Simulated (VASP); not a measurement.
Crystal: PdAuC4N4.

```
CELL_PARAMETERS angstrom
5.90860 0.00000 0.00000
0.00000 5.90860 0.00000
0.00000 0.00000 5.90860
ATOMIC_POSITIONS crystal
Pd 0.50000 0.50000 0.50000
C 0.18732 0.18732 0.18732
C 0.18732 0.81268 0.81268
C 0.81268 0.18732 0.81268
C 0.81268 0.81268 0.18732
Au 0.00000 0.00000 0.00000
N 0.30164 0.30164 0.30164
N 0.30164 0.69836 0.69836
N 0.69836 0.30164 0.69836
N 0.69836 0.69836 0.30164
```

```yaml
Program: VASP 6.6.1
Task: relaxation of cell and atoms
Functional: PBE
Potentials_or_basis: VASP PAW PBE potentials, release 64 (Pd, C, Au, N)
Cutoff: 600 eV
k_mesh: 4 × 4 × 4
Occupations: gaussian, width 0.1 eV
Spin: collinear spin
Starting_moments: "[1.0, 0.0, 0.0, 0.0, 0.0, 1.0, 0.0, 0.0, 0.0, 0.0] μB"
```

At the start: pressure 7.6 GPa; volume 20.63 Å³/atom.

Question: Where does the relaxation end?

Answer: Over 8 steps the energy falls by 82.0 meV/atom and the volume is 23.18 Å³/atom (+12.4 %); space group P-43m (No. 215, to 0.1 Å) before and after; moment 2.59 μB per cell.

Step by step:
```tsv
step	energy change (eV)	largest force (eV/Å)	pressure (GPa)	volume (Å³)
1	0.0000	1.5807	7.63	206.28
2	-0.7650	1.4046	-2.20	237.01
3	-0.7835	1.3115	-1.11	232.01
4	1.7963	14.8040	12.30	235.32
5	-0.8117	0.2737	-0.01	232.37
6	-0.8118	0.1964	-0.08	232.35
7	-0.8175	0.1060	-0.09	232.12
8	-0.8202	0.0154	-0.10	231.83
```

Final structure:
```xyz
10
Lattice="6.1431 0.0000 0.0000 0.0000 6.1431 0.0000 0.0000 0.0000 6.1431" Properties=species:S:1:pos:R:3 pbc="T T T"
Pd    3.0716    3.0716    3.0716
C     1.2023    1.2023    1.2023
C     1.2023    4.9408    4.9408
C     4.9408    1.2023    4.9408
C     4.9408    4.9408    1.2023
Au    0.0000    0.0000    0.0000
N     1.8824    1.8824    1.8824
N     1.8824    4.2608    4.2608
N     4.2608    1.8824    4.2608
N     4.2608    4.2608    1.8824
```

The PBE cell relaxation behind this (10 atoms in its input) took 32 min of wall time on one MPI rank of virtual AMD Turin. Command: `mpirun -np 1 vasp_std > vasp.out`. The host was shared, so the time is rough.
